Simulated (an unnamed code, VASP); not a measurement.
One calculation of MoH6, two programs

```
H Mo
1.0
     2.83225    0.00000    0.00000
    -1.41613    2.45280    0.00000
     0.00000    0.00000   23.35296
H Mo
12 2
Direct
  0.00000 0.00000 0.90680
  0.00000 0.00000 0.09320
  0.66667 0.33333 0.64758
  0.66667 0.33333 0.61558
  0.33333 0.66667 0.77927
  0.33333 0.66667 0.74726
  0.00000 0.00000 0.48400
  0.00000 0.00000 0.51600
  0.66667 0.33333 0.22073
  0.66667 0.33333 0.25274
  0.33333 0.66667 0.35242
  0.33333 0.66667 0.38442
  0.66667 0.33333 0.95095
  0.33333 0.66667 0.04905
```

Alike in both runs: functional PBE; k mesh 12 × 12 × 2; occupations gaussian, width 0.1 eV; no spin polarisation.

The unnamed code relaxed the structure, and its values are those at the end. VASP's run is a single point on that final structure, the one shown.

|  | VASP | unnamed code |
| --- | --- | --- |
| version | VASP 6.6.1 | unnamed code |
| potentials or method | VASP PAW PBE potentials, release 64 (H, Mo_sv) | scalar-relativistic, plane waves, PAW |
| plane-wave cutoff (eV) | 520 | 420 |
| valence electrons in the cell | 40 | 40 |

```csv
,VASP,unnamed code,unnamed code less VASP
gap on the k mesh at the Fermi level (eV),none,none,-
pressure (GPa),-0.1,0.0,+0.11
rms of the force components (eV/Å),0.007,0.000,-0.0067
```

A gap of «none» marks a metal or a gap that the smearing closes.

Run times:

- unnamed code: 63 s of wall time on 3 threads of an Intel Xeon at 2.7 GHz, started by `dft run input.yaml --threads 3 --pin off --max-ram 7680MiB --backend cpu --events-out ev --progress --plain --runs-dir out`.

Each run was timed once on a host shared with other jobs, which can slow it. The unnamed code's time covers its whole relaxation, of 12 steps. The unnamed code was a development build. These times show the scale of the cost.
